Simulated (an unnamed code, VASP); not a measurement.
**WSe2: VASP beside the unnamed code**

```
W Se
1.0
    -3.31442    0.00000    0.00000
    -1.65721   -2.87038    0.00000
     0.00000    0.00000   29.80009
W Se
3 6
Direct
  0.66667 0.66667 0.00000
  0.33333 0.33333 0.76994
  0.33333 0.33333 0.23006
  0.33333 0.33333 0.05577
  0.66667 0.66667 0.82572
  0.66667 0.66667 0.28580
  0.33333 0.33333 0.94423
  0.66667 0.66667 0.71420
  0.66667 0.66667 0.17428
```

Alike in both runs: task single point; functional r2SCAN; k mesh 9 × 9 × 1; occupations gaussian, width 0.05 eV; no spin polarisation.

|  | VASP | unnamed code |
| --- | --- | --- |
| version | VASP 6.6.1 | unnamed code |
| potentials or method | VASP PAW PBE potentials, release 64 (W_sv, Se) | scalar-relativistic, plane waves, PAW |
| plane-wave cutoff (eV) | 520 | 500 |
| valence electrons in the cell | 78 | 138 |

|  | VASP | unnamed code | unnamed code less VASP |
| --- | --- | --- | --- |
| gap on the k mesh at the Fermi level (eV) | 1.51 | 1.51 | +0.005 |
| least direct gap on the mesh (eV) | 1.60 | 1.61 | +0.002 |
| rms of the force components (eV/Å) | 0.019 | 0.002 | -0.0177 |

VASP's potentials were made for PBE, not for r2SCAN. Atom by atom the forces differ by 0.021 eV/Å (rms over components). With one functional, cell and mesh, what is left measures potentials, basis and numerics. VASP's potentials hold 78 valence electrons a cell and the unnamed code's 138, so a difference there can come from the potentials and not from the codes. The unnamed code's warnings: xc potential rough in thin density.

Spin-orbit coupling is off throughout.

Time and hardware:

- unnamed code: 33 s of wall time on 2 threads of a virtual AMD Turin (Zen 5), started by `dft run input.yaml --threads 2 --pin off --max-ram 5120MiB --backend cpu --events-out ev --progress --plain --runs-dir out`.

Each run was timed once on a shared host, so it is rough. A run may also have computed things that aren't shown. The unnamed code was a development build.
